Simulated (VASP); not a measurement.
The system is YB6.

```
Y B
1.0
     4.09776    0.00000    0.00000
     0.00000    4.09776    0.00000
     0.00000    0.00000    4.09776
Y B
1 6
Direct
  0.00000 0.00000 0.00000
  0.19891 0.50000 0.50000
  0.50000 0.19891 0.50000
  0.80109 0.50000 0.50000
  0.50000 0.80109 0.50000
  0.50000 0.50000 0.19891
  0.50000 0.50000 0.80109
```

```yaml
Program: VASP 6.6.1
Task: relaxation of cell and atoms
Functional: LDA
Potentials_or_basis: VASP PAW LDA potentials, release 64 (Y_sv, B)
Cutoff: 600 eV
k_mesh: 10 × 10 × 10
Occupations: gaussian, width 0.1 eV
Spin: no spin polarisation
```

At the start: pressure -7.2 GPa; volume 9.83 Å³/atom.

Problem. Where does the relaxation end?

Solution. Over 5 steps the energy falls by 9.2 meV/atom and the volume is 9.44 Å³/atom (-4.0 %); space group Pm-3m (No. 221, to 0.1 Å) before and after.

The path:
```
step  energy change (eV)  largest force (eV/Å)  pressure (GPa)  volume (Å³)
   1              0.0000                0.1595           -7.20        68.81
   2             -0.0246                0.6990            5.16        64.50
   3             -0.0600                0.3003           -0.54        66.32
   4             -0.0479                0.6093            1.06        65.54
   5             -0.0642                0.0007           -0.04        66.05
```

Final structure:
```
CELL_PARAMETERS angstrom
4.04233 0.00000 0.00000
0.00000 4.04233 0.00000
0.00000 0.00000 4.04233
ATOMIC_POSITIONS crystal
Y 0.00000 0.00000 0.00000
B 0.19893 0.50000 0.50000
B 0.50000 0.19893 0.50000
B 0.80107 0.50000 0.50000
B 0.50000 0.80107 0.50000
B 0.50000 0.50000 0.19893
B 0.50000 0.50000 0.80107
```

Caveat: an odd number of electrons without spin polarisation forces a metal; a magnetic or distorted state may lie lower.

Cost: the LDA cell relaxation behind this (7 atoms in its input) took 3.6 min (wall time) on one MPI rank of AMD EPYC 9R45 (Zen 5). Launch command: `mpirun -np 1 vasp_std > vasp.out`. The host was shared, so the time is rough.
